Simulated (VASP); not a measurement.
# Hf8HO16 (a cell with a defect) in VASP: further runs

The runs below take Hf8HO16 (a cell with a defect) through relaxation of the atoms, with PBE.

Program: VASP 6.6.1. These are calculated values, not measurements. Logs are shortened: lines on timing, memory, paths and dates and some standing lists are left out, and cuts for length are marked.

**1. The cell of the first run**

The cell holds a defect, 25 atoms: a = 7.191 Å, b = 7.191 Å, c = 7.329 Å, α = 119.18°, β = 119.18°, γ = 90.36°.

**2. Relaxation of the atoms, PBE (with an interstitial atom)**

INCAR reads:

```
ALGO     = Normal         # electronic algorithm
EDIFF    = 1E-6           # SCF threshold, eV
EDIFFG   = -0.025         # ionic threshold
ENCUT    = 520            # plane-wave cutoff, eV
GGA      = PE             # functional
IBRION   = 2              # ionic algorithm
ISIF     = 2              # what is computed and relaxed
ISMEAR   = 0              # smearing method
KPAR     = 2            
LASPH    = T              # aspherical terms in the spheres
LCHARG   = F              # write CHGCAR
LREAL    = Auto         
LWAVE    = F              # write WAVECAR
NELECT   = 176.0        
NELM     = 60             # most SCF steps
NSW      = 65             # ionic steps
PREC     = Accurate       # precision mode
SIGMA    = 0.01           # smearing width, eV
```

KPOINTS reads:

```
Automatic mesh
0
Gamma
  2 2 2
  0.5 0.5 0.5
```

POSCAR reads:

```
Hf8HO16
1.0
    0.0000000000     -5.0692310538      5.1009634478
    0.0000000000     -5.0692310538     -5.1009634478
    5.2938029111      5.0692310538      0.0000000000
Hf O H
8 16 1
Direct
    0.5012786316      0.2527067763      0.0310339319
    0.0062692016      0.7500613854      0.0340459076
    0.9676319477      0.2244535342      0.4651547626
    0.4657220173      0.7267852282      0.4691642965
    0.5124773049      0.2734204522      0.5296728807
    0.0122774545      0.7734054207      0.5329140094
    0.9829243720      0.2466441445      0.9695019019
    0.4906202896      0.7464683599      0.9619972831
    0.8318364082      0.4512235135      0.3685707691
    0.3353461273      0.9527631280      0.3697140610
    0.9747042443      0.0880303321      0.1351081378
    0.4879778979      0.5864399728      0.1331373877
    0.8637239962      0.3666901748      0.7180959596
    0.3796070649      0.8860944807      0.7324347737
    0.1489761266      0.1511971690      0.7734150378
    0.6477505579      0.6534112552      0.7663759773
    0.8572971815      0.8666297404      0.2666559606
    0.3604240017      0.3748053939      0.2696013887
    0.5859081220      0.0937600796      0.2288379514
    0.0798775306      0.5928068123      0.2460811895
    0.6533308356      0.2702090202      0.8644318721
    0.1570956722      0.7756311498      0.8652918757
    0.7849001234      0.9056981090      0.6312654306
    0.2894838765      0.4086241888      0.6349106058
    0.2465367653      0.5747433294      0.0476767659
```

Potentials or basis: VASP PAW PBE potentials, release 64 (Hf_pv, O, H).

Command:

```console
$ cat potpaw_PBE.64/Hf_pv/POTCAR potpaw_PBE.64/O/POTCAR potpaw_PBE.64/H/POTCAR > POTCAR
$ mpirun -np 4 vasp_std > vasp.out
```

OUTCAR:

```text
EDIFF = 1E-6
   EDIFFG = -0.025
   ENCUT = 520
   GGA = PE
   IBRION = 2
   ISIF = 2
   ISMEAR = 0
   LASPH = T
   LREAL = Auto
   NELECT = 176.0
   NELM = 60
   NSW = 65
   PREC = Accurate

 ion  position               nearest neighbor table
   1  0.501  0.253  0.031-  21 2.04  15 2.12  19 2.13   9 2.14  12 2.16  14 2.23  18 2.26   3 3.41
                             8 3.42   4 3.48   7 3.53   5 3.55   6 3.55   7 3.70   6 3.78   5 3.79
   2  0.006  0.750  0.034-  22 2.07  10 2.14  25 2.14  16 2.17  20 2.21  11 2.22  17 2.27  13 2.33
                             4 3.37   7 3.41   3 3.47   8 3.48   6 3.56   5 3.57   8 3.77   5 3.77
   3  0.968  0.224  0.465-  24 2.05  13 2.13  17 2.14   9 2.14  11 2.15  19 2.27  15 2.32   1 3.41
                             2 3.47   6 3.51   8 3.51   5 3.52   7 3.57   5 3.70   6 3.72   7 3.77
   4  0.466  0.727  0.469-  23 2.04  18 2.10  14 2.11  10 2.14  12 2.25  16 2.26  25 2.27  20 2.30
                             2 3.37   8 3.46   1 3.48   5 3.50   6 3.51   7 3.54   6 3.72   5 3.73
   5  0.512  0.273  0.530-  10 2.05  13 2.10  24 2.15  21 2.16  18 2.17  16 2.26  19 2.28   8 3.41
                             7 3.44   4 3.50   3 3.52   1 3.55   2 3.57   3 3.70   4 3.73   2 3.77
   6  0.012  0.773  0.533-   9 2.05  22 2.12  23 2.14  17 2.16  20 2.16  14 2.20  15 2.25   8 3.44
                             7 3.45   3 3.51   4 3.51   1 3.55   2 3.56   4 3.72   3 3.72   1 3.78
   7  0.983  0.247  0.970-  11 2.05  20 2.11  21 2.14  15 2.16  23 2.18  13 2.21  18 2.29   2 3.41
                             5 3.44   6 3.45   1 3.53   4 3.54   3 3.57   1 3.70   3 3.77   4 3.80
   8  0.491  0.746  0.962-  12 2.08  16 2.11  19 2.11  24 2.15  22 2.19  14 2.20  17 2.24   5 3.41
                             1 3.42   6 3.44   4 3.46   2 3.48   3 3.51   2 3.77   1 3.82   3 3.83
   9  0.832  0.451  0.369-   6 2.05   3 2.14   1 2.14
  10  0.335  0.953  0.370-   5 2.05   4 2.14   2 2.14
  11  0.975  0.088  0.135-   7 2.05   3 2.15   2 2.22
  12  0.488  0.586  0.133-   8 2.08   1 2.16   4 2.25
  13  0.864  0.367  0.718-   5 2.10   3 2.13   7 2.21   2 2.33
  14  0.380  0.886  0.732-   4 2.11   8 2.20   6 2.20   1 2.23
  15  0.149  0.151  0.773-   1 2.12   7 2.16   6 2.25   3 2.32
  16  0.648  0.653  0.766-   8 2.11   2 2.17   4 2.26   5 2.26
  17  0.857  0.867  0.267-   3 2.14   6 2.16   8 2.24   2 2.27
  18  0.360  0.375  0.270-   4 2.10   5 2.17   1 2.26   7 2.29
  19  0.586  0.094  0.229-   8 2.11   1 2.13   3 2.27   5 2.28
  20  0.080  0.593  0.246-   7 2.11   6 2.16   2 2.21   4 2.30
  21  0.653  0.270  0.864-   1 2.04   7 2.14   5 2.16
  22  0.157  0.776  0.865-   2 2.07   6 2.12   8 2.19
  23  0.785  0.906  0.631-   4 2.04   6 2.14   7 2.18
  24  0.289  0.409  0.635-   3 2.05   5 2.15   8 2.15
  25  0.247  0.575  0.048-   2 2.14   4 2.27

  LATTYP: Found a face centered orthorhombic cell.
 ALAT       =    10.1384621076
 B/A-ratio  =     1.0062598042
 C/A-ratio  =     1.0443009709

  Lattice vectors:

 A1 = (   5.2938029111,   0.0000000000,  -5.1009634478)
 A2 = (   5.2938029111,  -5.0692310538,   0.0000000000)
 A3 = (   0.0000000000,  -5.0692310538,  -5.1009634478)

Analysis of symmetry for initial positions (statically):
=====================================================================
 Subroutine PRICEL returns:
 Original cell was already a primitive cell.

 Routine SETGRP: Setting up the symmetry group for a
 face centered orthorhombic supercell.

 Subroutine GETGRP returns: Found  1 space group operations
 (whereof  1 operations were pure point group operations)
 out of a pool of  8 trial point group operations.

The static configuration has the point symmetry C_1 .

Analysis of symmetry for dynamics (positions and initial velocities):
=====================================================================
 Subroutine PRICEL returns:
 Original cell was already a primitive cell.

 Routine SETGRP: Setting up the symmetry group for a
 face centered orthorhombic supercell.

 Subroutine GETGRP returns: Found  1 space group operations
[... 44 lines left out ...]
     AMIX     =   0.40;   BMIX     =  1.00
     AMIX_MAG =   1.60;   BMIX_MAG =  1.00
  volume/ion in A,a.u.               =      10.95        73.90
  Fermi-wavevector in a.u.,A,eV,Ry     =   1.412912  2.670016 27.161577  1.996320
  Thomas-Fermi vector in A             =   2.534612
   LORBIT       =      0    0 simple, 1 ext, 2 COOP (PROOUT), +10 PAW based schemes
   GGA     = PE    functional components
   LHFCALC =     F    Hartree Fock is set to
   AEXX    =    0.0000 exact exchange contribution
   IVDW    =     0    specifies the selected vdW correction
   LEPSILON=     F    determine dielectric tensor
   LRPA    =     F    only Hartree local field effects (RPA)
 conjugate gradient relaxation of ions
 non-spin polarized calculation
 Gauss-broadening in eV      SIGMA  =   0.01
  energy-cutoff  :      520.00
  volume of cell :      273.77
 maximum number of plane-waves:      7388
 NGX is ok and might be reduce to    54
   NGX = 27   NGY = 27   NGZ = 27

--------------------------------------- Ionic step        1  -------------------------------------------

 number of electron     175.9999999 magnetization

 Free energy of the ion-electron system (eV)
  ---------------------------------------------------
  ext. energy  EPLUGINS =         0.00000000
  ---------------------------------------------------
  free energy    TOTEN  =      -248.78014509 eV

  energy without entropy =     -248.78014509  energy(sigma->0) =     -248.78014509

------------------------ aborting loop because EDIFF is reached ----------------------------------------

  FORCE on cell =-STRESS in cart. coord.  units (eV):
  Direction    XX          YY          ZZ          XY          YZ          ZX
  --------------------------------------------------------------------------------------
  -------------------------------------------------------------------------------------
  Total      -11.5595415    -12.3820707    -11.9474440      1.6736560      3.4748702     -1.2343458
  in kB      -67.6486491    -72.4622472    -69.9187289      9.7945550     20.3356057     -7.2236280
  external PRESSURE =     -70.0098751 kB  Pullay stress =       0.0000000 kB
[... 158 lines left out ...]
  FREE ENERGIE OF THE ION-ELECTRON SYSTEM (eV)
  ---------------------------------------------------
  free  energy   TOTEN  =      -250.6512316172 eV

  energy  without entropy=     -250.6512316172  energy(sigma->0) =     -250.65123162

[... ionic steps 4 to 35 ...]

--------------------------------------- Ionic step       36  -------------------------------------------

 number of electron     175.9999994 magnetization

------------------------ aborting loop because EDIFF is reached ----------------------------------------
[... 113 lines left out ...]
--------------------------------------- Ionic step       38  -------------------------------------------

 number of electron     175.9999994 magnetization

 Free energy of the ion-electron system (eV)
  ---------------------------------------------------
  ext. energy  EPLUGINS =         0.00000000
  ---------------------------------------------------
  free energy    TOTEN  =      -251.70694212 eV

  energy without entropy =     -251.70694212  energy(sigma->0) =     -251.70694212

 E-fermi :   3.4403     XC(G=0): -11.5658

 val. band max:        3.3219910950   @ k =  -0.2500  -0.2500   0.2500
 cond. band min:       7.7206930745   @ k =  -0.2500   0.2500   0.2500
 fundamental gap:      4.3987019795
 Fermi energy:         3.4402792425

 k-point     1 :       0.2500    0.2500    0.2500
  band No.  band energies     occupation
      1     -26.3219      2.00000
      2     -26.2308      2.00000
      3     -26.1515      2.00000
      4     -26.1199      2.00000
      5     -26.1106      2.00000
      6     -26.0915      2.00000
[... 401 lines left out ...]
     99       9.1025      0.00000
    100       9.1836      0.00000
 [bands above 100 left out]

------------------------ aborting loop because EDIFF is reached ----------------------------------------

  FORCE on cell =-STRESS in cart. coord.  units (eV):
  Direction    XX          YY          ZZ          XY          YZ          ZX
  --------------------------------------------------------------------------------------
  -------------------------------------------------------------------------------------
  Total      -11.5328019    -10.4873414     -9.2188157      2.3467240      1.5492386     -0.5731798
  in kB      -67.4921641    -61.3739292    -53.9502736     13.7334777      9.0664408     -3.3543581
  external PRESSURE =     -60.9387890 kB  Pullay stress =       0.0000000 kB
[... 40 lines left out ...]
  FREE ENERGIE OF THE ION-ELECTRON SYSTEM (eV)
  ---------------------------------------------------
  free  energy   TOTEN  =      -251.7069421183 eV

  energy  without entropy=     -251.7069421183  energy(sigma->0) =     -251.70694212

 reached required accuracy - stopping structural energy minimisation
```

Wall time 16 min (4 MPI ranks of Intel Xeon 6975P-C (Granite Rapids), shared host); peak memory 0.34 GiB.

Results:

```yaml
Free_energy: -251.7069 eV
Energy_gained_by_relaxing: 117.1 meV/atom
Ionic_steps: 38
Largest_force_after_relaxing: 0.020 eV/Å
```

Forces on the atoms (eV/Å):
```
Hf   0.000 -0.002  0.009
Hf  -0.005  0.005 -0.006
Hf  -0.001  0.001 -0.002
Hf  -0.008 -0.003  0.004
Hf   0.006  0.002  0.000
Hf   0.004  0.001  0.009
Hf  -0.002 -0.001  0.010
Hf  -0.005 -0.004  0.012
O    0.000  0.000  0.000
O    0.006 -0.005 -0.012
O   -0.008  0.002 -0.010
O   -0.003  0.003 -0.006
O    0.006  0.000 -0.001
O   -0.002  0.009 -0.002
O   -0.002  0.002 -0.007
O   -0.012 -0.007 -0.004
O    0.005 -0.004  0.005
O   -0.005  0.009 -0.003
O    0.004 -0.004  0.000
O    0.002 -0.006  0.011
O    0.002 -0.004 -0.004
O    0.006 -0.001 -0.001
O    0.003 -0.001  0.002
O   -0.001 -0.009  0.004
H    0.010  0.016 -0.008
```

Step by step:
```
step  energy change (eV)  largest force (eV/Å)  pressure (GPa)
   1              0.0000                3.6718           -7.00
   2             -1.8087                4.2973           -6.49
   3             -1.8711                3.5699           -5.93
   4             -0.8882               18.9210           -2.65
   5             -2.0661                2.7715           -5.70
   6             -2.1419                2.7743           -5.51
   7             -2.1757                2.7798           -5.16
   8             -2.6140                0.9509           -5.84
   9             -2.6370                0.9413           -5.93
  10             -2.6752                0.9720           -6.12
  11             -2.6843                1.3873           -6.25
  12             -2.7093                1.1626           -6.20
  13             -2.7503                0.6424           -6.00
  14             -2.7529                0.6164           -5.93
  15             -2.7809                0.5879           -5.93
  16             -2.8242                0.4525           -5.90
  17             -2.8253                0.4767           -5.89
  18             -2.8519                0.3381           -5.92
  19             -2.8633                0.5359           -5.94
  20             -2.8822                0.5581           -5.78
  21             -2.8824                0.6561           -5.76
  22             -2.8993                0.2989           -5.84
  23             -2.9053                0.2373           -5.92
  24             -2.9114                0.1881           -5.91
  25             -2.9160                0.2224           -5.89
  26             -2.9204                0.2229           -5.97
  27             -2.9205                0.2786           -5.98
  28             -2.9232                0.1342           -5.95
  29             -2.9232                0.1274           -5.95
  30             -2.9249                0.0466           -5.98
  31             -2.9251                0.0653           -6.00
  32             -2.9257                0.0490           -6.01
  33             -2.9259                0.0873           -6.01
  34             -2.9263                0.0634           -6.06
  35             -2.9263                0.0687           -6.06
  36             -2.9266                0.0283           -6.08
  37             -2.9266                0.0296           -6.08
  38             -2.9268                0.0203           -6.09
```

Final structure:
```xyz
25
Lattice="0.0000 -5.0692 5.1010 0.0000 -5.0692 -5.1010 5.2938 5.0692 0.0000" Properties=species:S:1:pos:R:3 pbc="T T T"
Hf    0.1969   -3.6197    1.3032
Hf    0.2082   -3.6850   -3.8890
Hf    2.4809   -3.6667    3.7648
Hf    2.5439   -3.6369   -1.3614
Hf    2.8440   -1.2913    1.2028
Hf    2.8397   -1.2706   -3.9013
Hf    5.1333   -1.2800    3.7385
Hf    5.0989   -1.4184   -1.3481
O     1.9276   -4.6754    1.9136
O     1.9606   -4.6717   -3.1650
O     0.7291   -4.6674    4.4807
O     0.6339   -4.6255   -0.6926
O     3.8828   -2.6780    2.4878
O     3.9076   -2.6763   -2.6145
O     4.1200    2.3626   -0.0763
O     4.0858   -2.7082   -0.0684
O     1.4255   -7.3304   -0.0611
O     1.4569   -2.3410   -0.0428
O     1.2446   -2.2942    2.5127
O     1.2403   -2.3097   -2.5919
O     4.5979   -0.2796    1.9448
O     4.5976   -0.3015   -3.1495
O     3.3210   -5.3675   -0.6114
O     3.3930   -0.3057   -0.6324
H     5.1883    1.0099   -1.0242
```

Levels at points of the mesh, in eV from the Fermi level:
```csv
k point,band 86,band 87,band 88,band 89,band 90,band 91
"(0.25, 0.25, 0.25)",-0.48,-0.43,-0.25,4.38,4.43,4.61
```

Caveat: the cell carries a net charge on a neutralising background, which shifts energy and pressure; the cell differs from its parent crystal (with an interstitial atom); the cell is charged against a uniform background, so pressure and absolute levels hang on convention; spin-orbit coupling is left out, which moves the levels of the heavy elements.

**3. Relaxation of the atoms, PBE (with an interstitial atom)**

INCAR reads:

```
ALGO = Normal
EDIFF = 1E-7
EDIFFG = -0.025
ENCUT = 520
GGA = PE
IBRION = 2
ISIF = 2
ISMEAR = 0
KPAR = 2
LASPH = True
LCHARG = False
LREAL = Auto
LWAVE = False
NELECT = 178.0
NELM = 100
NSW = 65
PREC = Accurate
SIGMA = 0.01
```

KPOINTS is that of step 2.

POSCAR is that of step 2.

Potentials or basis: VASP PAW PBE potentials, release 64 (Hf_pv, O, H).

Command:

```console
$ cat potpaw_PBE.64/Hf_pv/POTCAR potpaw_PBE.64/O/POTCAR potpaw_PBE.64/H/POTCAR > POTCAR
$ mpirun -np 4 vasp_std > vasp.out
```

Run time: 9.2 min. Hardware: 4 MPI ranks of Intel Xeon 6975P-C (Granite Rapids), shared host; peak memory 0.34 GiB.

The run converged. Its results:

```yaml
Free_energy: -239.2977 eV
Energy_gained_by_relaxing: 57.1 meV/atom
Ionic_steps: 24
Largest_force_after_relaxing: 0.019 eV/Å
```

Forces in eV/Å, atoms in the order of the input:
```
Hf   0.002  0.005 -0.012
Hf   0.002 -0.004  0.000
Hf   0.004  0.014  0.010
Hf  -0.014 -0.010 -0.008
Hf  -0.002 -0.003 -0.005
Hf  -0.006 -0.001 -0.007
Hf  -0.009  0.005  0.011
Hf   0.002  0.009  0.008
O   -0.003 -0.014  0.003
O   -0.004  0.005 -0.003
O    0.012 -0.009 -0.001
O   -0.002 -0.005  0.005
O   -0.002  0.007 -0.004
O    0.000  0.008  0.003
O    0.000 -0.003 -0.003
O    0.010  0.016 -0.001
O   -0.003  0.006  0.005
O   -0.002  0.000 -0.002
O    0.010 -0.006  0.003
O   -0.006  0.003  0.000
O   -0.004 -0.004  0.002
O   -0.010 -0.009 -0.004
O    0.013 -0.004  0.004
O    0.017  0.002 -0.002
H   -0.003 -0.009 -0.001
```

Step by step:
```csv
step,energy change (eV),largest force (eV/Å),pressure (GPa)
1,0.0000,2.9802,4.34
2,-0.9108,1.4067,4.36
3,-0.9116,1.4562,4.34
4,-1.2549,0.8157,4.38
5,-1.2612,0.7775,4.45
6,-1.3459,0.5015,4.19
7,-1.3498,0.5210,4.16
8,-1.3916,0.2656,4.16
9,-1.3917,0.2849,4.16
10,-1.4104,0.1661,4.27
11,-1.4104,0.1777,4.28
12,-1.4169,0.1012,4.38
13,-1.4172,0.1300,4.41
14,-1.4212,0.0768,4.46
15,-1.4214,0.0998,4.47
16,-1.4243,0.0623,4.55
17,-1.4245,0.0782,4.57
18,-1.4257,0.0444,4.62
19,-1.4258,0.0444,4.64
20,-1.4263,0.0415,4.66
21,-1.4263,0.0491,4.66
22,-1.4268,0.0271,4.68
23,-1.4268,0.0351,4.69
24,-1.4271,0.0191,4.71
```

Final structure:
```yaml
crystal:
  lattice:
    - [0.00000, -5.06923, 5.10096]
    - [0.00000, -5.06923, -5.10096]
    - [5.29380, 5.06923, 0.00000]
  atoms:
    - { symbol: Hf, position: [0.50587, 0.25418, 0.02976] }
    - { symbol: Hf, position: [0.00757, 0.74764, 0.03517] }
    - { symbol: Hf, position: [0.97241, 0.22586, 0.46654] }
    - { symbol: Hf, position: [0.44688, 0.72449, 0.43638] }
    - { symbol: Hf, position: [0.51666, 0.28020, 0.53119] }
    - { symbol: Hf, position: [0.00000, 0.77001, 0.52789] }
    - { symbol: Hf, position: [0.98533, 0.24697, 0.96685] }
    - { symbol: Hf, position: [0.48867, 0.74243, 0.96158] }
    - { symbol: O, position: [0.83470, 0.44217, 0.37305] }
    - { symbol: O, position: [0.33079, 0.96130, 0.36863] }
    - { symbol: O, position: [0.97985, 0.09296, 0.13515] }
    - { symbol: O, position: [0.54167, 0.59308, 0.15350] }
    - { symbol: O, position: [0.86598, 0.37106, 0.71853] }
    - { symbol: O, position: [0.37682, 0.87739, 0.72197] }
    - { symbol: O, position: [0.15056, 0.15383, 0.77446] }
    - { symbol: O, position: [0.65142, 0.64672, 0.77523] }
    - { symbol: O, position: [0.87107, 0.88193, 0.27531] }
    - { symbol: O, position: [0.36027, 0.37426, 0.26759] }
    - { symbol: O, position: [0.58010, 0.08982, 0.22409] }
    - { symbol: O, position: [0.05678, 0.58923, 0.24464] }
    - { symbol: O, position: [0.65182, 0.26028, 0.85573] }
    - { symbol: O, position: [0.15357, 0.76904, 0.85880] }
    - { symbol: O, position: [0.78063, 0.90760, 0.63266] }
    - { symbol: O, position: [0.29301, 0.40511, 0.63911] }
    - { symbol: H, position: [0.22155, 0.58514, 0.07127] }
```

Levels at points of the mesh, in eV from the Fermi level:
| k point | band 86 | band 87 | band 88 | band 89 | band 90 | band 91 | band 92 | band 93 |
| --- | --- | --- | --- | --- | --- | --- | --- | --- |
| (0.25, 0.25, 0.25) | -1.25 | -1.16 | -0.99 | -0.08 | 3.65 | 3.74 | 3.90 | 4.11 |

Caveat: the cell carries a net charge on a neutralising background, which shifts energy and pressure; the cell differs from its parent crystal (with an interstitial atom); the cell is charged against a uniform background, so pressure and absolute levels hang on convention; spin-orbit coupling is left out, which moves the levels of the heavy elements.
